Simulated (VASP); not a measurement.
A run of VASP 6.6.1:

The input INCAR:

```
PREC = Accurate
ENCUT = 600
EDIFF = 1E-7
ISMEAR = -1
SIGMA = 0.08
LREAL = False
LASPH = True
NELM = 80
ALGO = Normal
ISIF = 4
LWAVE = False
LCHARG = False
GGA = PE
IBRION = 2
NSW = 50
EDIFFG = -0.005
```

Contents of KPOINTS:

```
regular mesh
0
Gamma
  14 14 13
```

File POSCAR:

```
HfC
1.0
    3.1694316543      0.0000000000      0.0000000000
   -1.5847158272      2.7448083282      0.0000000000
    0.0000000000      0.0000000000      2.8548888139
Hf C
1 1
Direct
    0.0000000000      0.0000000000      0.0000000000
    0.3333333333      0.6666666667      0.5000000000
```

Potentials or basis: VASP PAW PBE potentials, release 64 (Hf_pv, C).

Command:

```sh
$ cat potpaw_PBE.64/Hf_pv/POTCAR potpaw_PBE.64/C/POTCAR > POTCAR
$ mpirun -np 1 vasp_std > vasp.out
```

Hardware: 1 thread of Intel(R) Xeon(R) Platinum 8488C (Sapphire Rapids) (shared host).

Q: Estimate the wall time of this run.

A: Run time: 86 s on 1 thread of Intel(R) Xeon(R) Platinum 8488C (Sapphire Rapids), on a shared host, peak memory 0.2 GiB. Counts: scf iterations 26, k points 168, ion steps 3.
